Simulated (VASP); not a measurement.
# GaCo (P4/mmm) in VASP: a series of runs

Runs on GaCo. Level: PBEsol. Tasks: single point.

Everything below comes from runs of VASP 6.6.1. Logs are shortened: lines on timing, memory, paths and dates and some standing lists are left out, and cuts for length are marked.

### 1 The cell of the first run

Symmetry: P4/mmm, No. 123, tetragonal system. The conventional cell has a = 2.768 Å, b = 2.768 Å, c = 3.114 Å, α = 90.00°, β = 90.00°, γ = 90.00°. Ga (site symmetry 4/mmm) has 8 Co at 2.50 Å and 6 Ga at 2.77 to 3.11 Å within 3.3 Å. Within 3.3 Å of Co (site symmetry 4/mmm) lie 8 Ga at 2.50 Å and 6 Co at 2.77 to 3.11 Å.

### 2 Single point, PBEsol (strain -0.040 along x and y, +0.080 along z)

INCAR reads:

```
SYSTEM = GaCo
PREC = Accurate
ENCUT = 520
EDIFF = 1E-6
ISMEAR = 0
SIGMA = 0.15
LREAL = .False.
LASPH = .True.
NELM = 60
ALGO = Fast
ISIF = 2
LWAVE = .False.
LCHARG = .False.
GGA = PS
NBANDS = 18
```

KPOINTS reads:

```
Automatic mesh
0
Gamma
  16 16 16
  0 0 0
```

POSCAR reads:

```
GaCo
1.0
    2.7677760000      0.0000000000      0.0000000000
    0.0000000000      2.7677760000      0.0000000000
    0.0000000000      0.0000000000      3.1137480000
Ga Co
1 1
Direct
    0.5000000000      0.5000000000      0.5000000000
    0.0000000000      0.0000000000      0.0000000000
```

Potentials or basis: VASP PAW PBE potentials, release 64 (Ga_d, Co).

On the command line:

```bash
$ cat potpaw_PBE.64/Ga_d/POTCAR potpaw_PBE.64/Co/POTCAR > POTCAR
$ mpirun -np 1 vasp_std > vasp.out
```

OUTCAR:

```text
SYSTEM = GaCo
   PREC = Accurate
   ENCUT = 520
   EDIFF = 1E-6
   ISMEAR = 0
   LREAL = .False.
   LASPH = .True.
   NELM = 60
   ISIF = 2
   GGA = PS

 ion  position               nearest neighbor table
   1  0.500  0.500  0.500-   2 2.50   2 2.50   2 2.50   2 2.50   2 2.50   2 2.50   2 2.50   2 2.50

   2  0.000  0.000  0.000-   1 2.50   1 2.50   1 2.50   1 2.50   1 2.50   1 2.50   1 2.50   1 2.50

  LATTYP: Found a simple tetragonal cell.
 ALAT       =     2.7677760000
 C/A-ratio  =     1.1250000000

  Lattice vectors:

 A1 = (   2.7677760000,   0.0000000000,   0.0000000000)
 A2 = (   0.0000000000,   2.7677760000,   0.0000000000)
 A3 = (   0.0000000000,   0.0000000000,   3.1137480000)

Analysis of symmetry for initial positions (statically):
=====================================================================
 Subroutine PRICEL returns:
 Original cell was already a primitive cell.

 Routine SETGRP: Setting up the symmetry group for a
 simple tetragonal supercell.

 Subroutine GETGRP returns: Found 16 space group operations
 (whereof 16 operations were pure point group operations)
 out of a pool of 16 trial point group operations.

The static configuration has the point symmetry D_4h.

Analysis of symmetry for dynamics (positions and initial velocities):
=====================================================================
 Subroutine PRICEL returns:
 Original cell was already a primitive cell.

 Routine SETGRP: Setting up the symmetry group for a
 simple tetragonal supercell.

 Subroutine GETGRP returns: Found 16 space group operations
 (whereof 16 operations were pure point group operations)
 out of a pool of 16 trial point group operations.

The dynamic configuration has the point symmetry D_4h.

 Subroutine INISYM returns: Found 16 space group operations
 (whereof 16 operations are pure point group operations),
 and found     1 'primitive' translations

----------------------------------------------------------------------------------------

                                     Primitive cell

  volume of cell :      23.8531

  direct lattice vectors                    reciprocal lattice vectors
     2.767776000  0.000000000  0.000000000     0.361300915  0.000000000  0.000000000
     0.000000000  2.767776000  0.000000000     0.000000000  0.361300915  0.000000000
     0.000000000  0.000000000  3.113748000     0.000000000  0.000000000  0.321156368

  length of vectors
     2.767776000  2.767776000  3.113748000     0.361300915  0.361300915  0.321156368

  position of ions in fractional coordinates (direct lattice)
     0.500000000  0.500000000  0.500000000
     0.000000000  0.000000000  0.000000000

  ion indices of the primitive-cell ions
   primitive index   ion index
                 1           1
                 2           2

----------------------------------------------------------------------------------------

 KPOINTS: Automatic mesh

Automatic generation of k-mesh.
 Grid dimensions read from file:
 generate k-points for:   16   16   16

 Generating k-lattice:

  Cartesian coordinates                     Fractional coordinates (reciprocal lattice)
     0.022581307  0.000000000  0.000000000     0.062500000  0.000000000  0.000000000
     0.000000000  0.022581307  0.000000000     0.000000000  0.062500000  0.000000000
     0.000000000  0.000000000  0.020072273     0.000000000  0.000000000  0.062500000

  Length of vectors
     0.022581307  0.022581307  0.020072273

  Shift w.r.t. Gamma in fractional coordinates (k-lattice)
     0.000000000  0.000000000  0.000000000

 Subroutine IBZKPT returns following result:
 ===========================================

 Found    405 irreducible k-points:

 Following reciprocal coordinates:
            Coordinates               Weight
  0.000000  0.000000  0.000000      1.000000
  0.062500  0.000000  0.000000      4.000000
  0.125000  0.000000  0.000000      4.000000
  0.187500  0.000000  0.000000      4.000000
  0.250000  0.000000  0.000000      4.000000
  0.312500  0.000000  0.000000      4.000000
[... 16 lines left out ...]
  0.437500  0.125000  0.000000      8.000000
  0.500000  0.125000  0.000000      4.000000
 [... further k-points ...]
   k-points           NKPTS =    405   k-points in BZ     NKDIM =    405   number of bands    NBANDS=     18
   number of dos      NEDOS =    301   number of ions     NIONS =      2
   total plane-waves  NPLWV =  13824
   dimension x,y,z NGX =    24 NGY =   24 NGZ =   24
   dimension x,y,z NGXF=    48 NGYF=   48 NGZF=   48
   ions per type =               1   1
   NGX,Y,Z   is equivalent  to a cutoff of  14.42, 14.42, 12.81 a.u.
   NGXF,Y,Z  is equivalent  to a cutoff of  28.83, 28.83, 25.63 a.u.
 SYSTEM =  GaCo
   PREC   = accura    normal or accurate (medium, high low for compatibility)
   ISTART =      0    job   : 0-new  1-cont  2-samecut
   ICHARG =      2    charge: 1-file 2-atom 10-const
   ISPIN  =      1    spin polarized calculation?
   LNONCOLLINEAR =      F non collinear calculations
   LSORBIT =      F    spin-orbit coupling
   LASPH  =      T    aspherical Exc in radial PAW
   ENCUT  =  520.0 eV  38.22 Ry    6.18 a.u.   5.15  5.15  5.79*2*pi/ulx,y,z
   NELM   =     60;   NELMIN=  2; NELMDL= -5     # of ELM steps
   EDIFF  = 0.1E-05   stopping-criterion for ELM
   LREAL  =      F    real-space projection
   EDIFFG = 0.1E-04   stopping-criterion for IOM
   NSW    =      0    number of steps for IOM
   IBRION =     -1    ionic relax: 0-MD 1-quasi-New 2-CG
   NFREE  =      0    steps in history (QN), initial steepest desc. (CG)
   ISIF   =      2    stress and relaxation
   ISYM   =      2    0-nonsym 1-usesym 2-fastsym
   POTIM  = 0.5000    time-step for ionic-motion
   TEBEG  =    0.0;   TEEND  =   0.0 temperature during run
   PSTRESS=    0.0 pullay stress
   NELECT =      22.0000    total number of electrons
   NUPDOWN=      -1.0000    fix difference up-down
   EMIN   =  10.00;   EMAX   =-10.00  energy-range for DOS
   EFERMI =   0.00;   METHOD = LEGACY
   ISMEAR =     0;   SIGMA  =   0.15  broadening in eV -4-tet -1-fermi 0-gaus
   EFERMI_NEDOS =   21; number of points for ismear=-14 and -15
   IALGO  =     68    algorithm
   IMIX   =      4    mixing-type and parameters
     AMIX     =   0.40;   BMIX     =  1.00
     AMIX_MAG =   1.60;   BMIX_MAG =  1.00
  volume/ion in A,a.u.               =      11.93        80.48
  Fermi-wavevector in a.u.,A,eV,Ry     =   1.593556  3.011384 34.550908  2.539420
  Thomas-Fermi vector in A             =   2.691767
   LORBIT       =      0    0 simple, 1 ext, 2 COOP (PROOUT), +10 PAW based schemes
   GGA     = PS    functional components
   LHFCALC =     F    Hartree Fock is set to
   AEXX    =    0.0000 exact exchange contribution
   IVDW    =     0    specifies the selected vdW correction
   LEPSILON=     F    determine dielectric tensor
   LRPA    =     F    only Hartree local field effects (RPA)
 non-spin polarized calculation
 RMM-DIIS sequential band-by-band and
 Gauss-broadening in eV      SIGMA  =   0.15
  energy-cutoff  :      520.00
  volume of cell :       23.85
 maximum number of plane-waves:       656
 NGX is ok and might be reduce to    24
   NGX = 11   NGY = 11   NGZ = 11

 number of electron      21.9999997 magnetization

 Free energy of the ion-electron system (eV)
  ---------------------------------------------------
  ext. energy  EPLUGINS =         0.00000000
  ---------------------------------------------------
  free energy    TOTEN  =       -11.73363812 eV

  energy without entropy =      -11.72199774  energy(sigma->0) =      -11.72781793

 E-fermi :   9.4161     XC(G=0): -13.3444

 val. band max:        9.4137502026   @ k =   0.2500   0.2500   0.5000
 cond. band min:       9.4302232139   @ k =   0.1875   0.1875   0.4375
 fundamental gap:      0.0164730113
 Fermi energy:         9.4160681403

 k-point     1 :       0.0000    0.0000    0.0000
  band No.  band energies     occupation
      1      -5.5974      2.00000
      2      -5.4844      2.00000
      3      -5.1779      2.00000
      4      -5.1779      2.00000
      5      -5.1342      2.00000
      6      -2.5100      2.00000
[... 10 lines left out ...]
     17      23.3620      0.00000
     18      31.0529      0.00000

 k-point     2 :       0.0625    0.0000    0.0000
  band No.  band energies     occupation
      1      -5.5875      2.00000
      2      -5.4776      2.00000
      3      -5.1839      2.00000
      4      -5.1767      2.00000
      5      -5.1394      2.00000
      6      -2.4309      2.00000
[... 10 lines left out ...]
     17      23.9017      0.00000
     18      30.6598      0.00000

 k-point     3 :       0.1250    0.0000    0.0000
  band No.  band energies     occupation
      1      -5.5628      2.00000
      2      -5.4554      2.00000
      3      -5.2012      2.00000
      4      -5.1734      2.00000
      5      -5.1542      2.00000
      6      -2.1930      2.00000
[... 10 lines left out ...]
     17      25.6029      0.00000
     18      29.3482      0.00000

 k-point     4 :       0.1875    0.0000    0.0000
  band No.  band energies     occupation
      1      -5.5350      2.00000
      2      -5.4149      2.00000
      3      -5.2268      2.00000
      4      -5.1763      2.00000
      5      -5.1685      2.00000
      6      -1.7953      2.00000
[... 375 lines left out ...]
      4      -5.2417      2.00000
      5      -5.1809      2.00000
      6       0.6196      2.00000
[... 10 lines left out ...]
     17      22.6942      0.00000
     18      24.3232      0.00000

 k-point    23 :       0.4375    0.1250    0.0000
  band No.  band energies     occupation
      1      -5.4166      2.00000
      2      -5.3302      2.00000
      3      -5.3103      2.00000
      4      -5.2078      2.00000
      5      -5.1784      2.00000
      6       1.5712      2.00000
[... 10 lines left out ...]
     17      21.4429      0.00000
     18      23.5061      0.00000

 k-point    24 :       0.5000    0.1250    0.0000
  band No.  band energies     occupation
      1      -5.4138      2.00000
      2      -5.3362      2.00000
      3      -5.3163      2.00000
      4      -5.1960      2.00000
      5      -5.1775      2.00000
      6       2.3124      2.00000
[... 10 lines left out ...]
     17      20.6949      0.00000
     18      23.1910      0.00000

 [... further k-points ...]
[... 5 lines left out ...]
  --------------------------------------------------------------------------------------
  -------------------------------------------------------------------------------------
  Total       -0.7854170     -0.7854170     -1.4724563      0.0000000      0.0000000      0.0000000
  in kB      -52.7552299    -52.7552299    -98.9025856      0.0000000      0.0000000      0.0000000
  external PRESSURE =     -68.1376818 kB  Pullay stress =       0.0000000 kB

 VOLUME and BASIS-vectors are now :
 -----------------------------------------------------------------------------
  energy-cutoff  :      520.00
  volume of cell :       23.85
      direct lattice vectors                 reciprocal lattice vectors
     2.767776000  0.000000000  0.000000000     0.361300915  0.000000000  0.000000000
     0.000000000  2.767776000  0.000000000     0.000000000  0.361300915  0.000000000
     0.000000000  0.000000000  3.113748000     0.000000000  0.000000000  0.321156368

 POSITION                                       TOTAL-FORCE (eV/Angst)
 -----------------------------------------------------------------------------------
      1.38389      1.38389      1.55687         0.000000      0.000000      0.000000
      0.00000      0.00000      0.00000         0.000000      0.000000      0.000000
 -----------------------------------------------------------------------------------
    total drift:                                0.000000      0.000000     -0.000000

  FREE ENERGIE OF THE ION-ELECTRON SYSTEM (eV)
  ---------------------------------------------------
  free  energy   TOTEN  =       -11.7336381203 eV

  energy  without entropy=      -11.7219977354  energy(sigma->0) =      -11.72781793
```

It took 2.5 min on 1 thread of AMD EPYC 7R13 (Zen 3), shared host; peak memory 0.26 GiB.

What came out:

```
Free energy            : -11.7336 eV
Pressure               : -6.8 GPa
Band gap on the k mesh : zero (bands 11 and 12 overlap by 1.83 eV)
```

Stress tensor (GPa, compression positive):
```
-5.28  0.00  0.00
 0.00 -5.28  0.00
 0.00  0.00 -9.89
```

Caveat: the cell differs from its parent crystal (strain -0.040 along x and y, +0.080 along z); the cell stands under tension; the PAW data sets were made with another functional, which shifts forces and pressure a little; the run has no spin polarisation.

### 3 Single point, PBEsol (strain +0.040 along x and y, -0.080 along z)

INCAR reads:

```
PREC = Accurate ; ENCUT = 520
EDIFF = 1E-6 ; ISMEAR = 0
SIGMA = 0.15 ; LREAL = F
LASPH = T ; NELM = 100
ALGO = Fast ; ISIF = 2
LWAVE = F ; LCHARG = F
GGA = PS ; NBANDS = 18
```

KPOINTS reads:

```
regular mesh
0
Gamma
  16 16 16
```

POSCAR reads:

```
GaCo
1.0
    2.9984240000      0.0000000000      0.0000000000
    0.0000000000      2.9984240000      0.0000000000
    0.0000000000      0.0000000000      2.6524520000
Ga Co
1 1
Direct
    0.5000000000      0.5000000000      0.5000000000
    0.0000000000      0.0000000000      0.0000000000
```

Potentials or basis: VASP PAW PBE potentials, release 64 (Ga_d, Co).

On the command line:

```bash
$ cat potpaw_PBE.64/Ga_d/POTCAR potpaw_PBE.64/Co/POTCAR > POTCAR
$ mpirun -np 1 vasp_std > vasp.out
```

Wall time 2.1 min (1 thread of AMD EPYC 7R13 (Zen 3), shared host); peak memory 0.25 GiB.

Results (log left out):

```yaml
Free_energy: -11.6719 eV
Pressure: -5.8 GPa
Band_gap_on_the_k_mesh: zero (bands 11 and 12 overlap by 1.77 eV)
```

Stress tensor (GPa, compression positive):
```
-11.32   0.00   0.00
  0.00 -11.32   0.00
  0.00   0.00   5.13
```

Levels at points of the mesh, in eV from the Fermi level:
| k point | band 7 | band 8 | band 9 | band 10 | band 11 | band 12 | band 13 | band 14 | band 15 | band 16 |
| --- | --- | --- | --- | --- | --- | --- | --- | --- | --- | --- |
| (0.00, 0.00, 0.00) | -2.46 | -2.43 | -0.80 | -0.39 | -0.39 | 3.90 | 3.90 | 8.48 | 10.12 | 10.30 |
| (0.50, 0.00, 0.00) | -6.88 | -2.29 | -1.93 | -0.99 | -0.39 | -0.08 | 9.26 | 10.70 | 11.04 | 12.95 |
| (0.50, 0.50, 0.00) | -3.50 | -3.50 | -2.63 | -0.70 | -0.70 | -0.32 | 1.95 | 2.46 | 13.98 | 17.61 |
| (0.00, 0.00, 0.50) | -6.46 | -2.00 | -1.84 | -1.84 | -0.74 | 0.94 | 10.51 | 10.51 | 11.53 | 11.96 |
| (0.50, 0.00, 0.50) | -3.10 | -2.28 | -2.14 | -1.30 | -1.13 | -0.03 | 2.61 | 3.89 | 10.80 | 14.13 |
| (0.50, 0.50, 0.50) | -3.87 | -3.87 | -0.23 | 0.13 | 0.90 | 4.00 | 4.07 | 4.07 | 4.08 | 5.38 |

Caveat: the cell differs from its parent crystal (strain +0.040 along x and y, -0.080 along z); the cell stands under tension; the PAW data sets were made with another functional, which shifts forces and pressure a little; the run has no spin polarisation. Spin polarisation is off, so any magnetic state and its effect on volume and gap are missing.

### 4 Single point, PBEsol (strain +0.080 along x and y, -0.080 along z)

INCAR reads:

```
SYSTEM = GaCo
ALGO = Fast
EDIFF = 1E-6
ENCUT = 520
GGA = PS
ISIF = 2
ISMEAR = 0
LASPH = .True.
LCHARG = .True.
LELF = .True.
LREAL = .False.
LVHAR = .True.
LWAVE = .False.
NBANDS = 18
NELM = 80
PREC = Accurate
SIGMA = 0.15
```

KPOINTS reads:

```
k-points
0
Gamma
  16 16 16
  0 0 0
```

POSCAR reads:

```
GaCo
1.0
    3.1137480000      0.0000000000      0.0000000000
    0.0000000000      3.1137480000      0.0000000000
    0.0000000000      0.0000000000      2.6524520000
Ga Co
1 1
Direct
    0.5000000000      0.5000000000      0.5000000000
    0.0000000000      0.0000000000      0.0000000000
```

Potentials or basis: VASP PAW PBE potentials, release 64 (Ga_d, Co).

On the command line:

```bash
$ cat potpaw_PBE.64/Ga_d/POTCAR potpaw_PBE.64/Co/POTCAR > POTCAR
$ mpirun -np 1 vasp_std > vasp.out
```

OUTCAR:

```text
SYSTEM = GaCo
   EDIFF = 1E-6
   ENCUT = 520
   GGA = PS
   ISIF = 2
   ISMEAR = 0
   LASPH = .True.
   LREAL = .False.
   NELM = 80
   PREC = Accurate

 ion  position               nearest neighbor table
   1  0.500  0.500  0.500-   2 2.57   2 2.57   2 2.57   2 2.57   2 2.57   2 2.57   2 2.57   2 2.57

   2  0.000  0.000  0.000-   1 2.57   1 2.57   1 2.57   1 2.57   1 2.57   1 2.57   1 2.57   1 2.57

  LATTYP: Found a simple tetragonal cell.
 ALAT       =     3.1137480000
 C/A-ratio  =     0.8518518519

  Lattice vectors:

 A1 = (   3.1137480000,   0.0000000000,   0.0000000000)
[... 676 lines left out ...]
      6       0.4724      2.00000
[... 10 lines left out ...]
     17      24.5004      0.00000
     18      24.5979      0.00000

 [... further k-points ...]
[... 5 lines left out ...]
  --------------------------------------------------------------------------------------
  -------------------------------------------------------------------------------------
  Total       -3.4713382     -3.4713382     -0.5132543      0.0000000      0.0000000      0.0000000
  in kB     -216.2683919   -216.2683919    -31.9763357      0.0000000      0.0000000      0.0000000
  external PRESSURE =    -154.8377065 kB  Pullay stress =       0.0000000 kB

 VOLUME and BASIS-vectors are now :
 -----------------------------------------------------------------------------
  energy-cutoff  :      520.00
  volume of cell :       25.72
      direct lattice vectors                 reciprocal lattice vectors
     3.113748000  0.000000000  0.000000000     0.321156368  0.000000000  0.000000000
     0.000000000  3.113748000  0.000000000     0.000000000  0.321156368  0.000000000
     0.000000000  0.000000000  2.652452000     0.000000000  0.000000000  0.377009650

 POSITION                                       TOTAL-FORCE (eV/Angst)
 -----------------------------------------------------------------------------------
      1.55687      1.55687      1.32623         0.000000      0.000000      0.000000
      0.00000      0.00000      0.00000         0.000000      0.000000      0.000000
 -----------------------------------------------------------------------------------
    total drift:                                0.000000     -0.000000     -0.000000

  FREE ENERGIE OF THE ION-ELECTRON SYSTEM (eV)
  ---------------------------------------------------
  free  energy   TOTEN  =       -11.4746979395 eV

  energy  without entropy=      -11.4538210904  energy(sigma->0) =      -11.46425951
```

It took 2.2 min on 1 thread of AMD EPYC 7R13 (Zen 3), shared host; peak memory 0.27 GiB.

What came out:

* Free energy: -11.4747 eV
* Pressure: -15.5 GPa
* Band gap on the k mesh: zero (bands 11 and 12 overlap by 1.56 eV)

Stress tensor (GPa, compression positive):
```
-21.63   0.00   0.00
  0.00 -21.63   0.00
  0.00   0.00  -3.20
```

Levels at points of the mesh, in eV from the Fermi level:
```tsv
k point	band 7	band 8	band 9	band 10	band 11	band 12	band 13	band 14	band 15	band 16
(0.00, 0.00, 0.00)	-2.20	-2.13	-0.73	-0.23	-0.23	3.37	3.37	8.80	9.11	9.64
(0.50, 0.00, 0.00)	-6.43	-2.04	-1.78	-0.68	-0.23	-0.12	8.27	9.78	10.05	12.94
(0.50, 0.50, 0.00)	-3.31	-3.31	-2.47	-0.47	-0.47	-0.29	1.57	1.99	13.92	17.83
(0.00, 0.00, 0.50)	-5.87	-1.67	-1.67	-1.66	-0.65	1.07	9.82	9.82	11.23	11.24
(0.50, 0.00, 0.50)	-2.82	-1.83	-1.79	-1.20	-0.98	0.03	2.30	3.83	10.00	13.34
(0.50, 0.50, 0.50)	-3.42	-3.42	-0.20	0.20	0.56	3.49	3.99	4.05	4.05	5.19
```

Caveat: the cell differs from its parent crystal (strain +0.080 along x and y, -0.080 along z); the cell stands under tension; the PAW data sets were made with another functional, which shifts forces and pressure a little; the run has no spin polarisation. Spin polarisation is off, so any magnetic state and its effect on volume and gap are missing.

(Continued in part 2 of 2.)
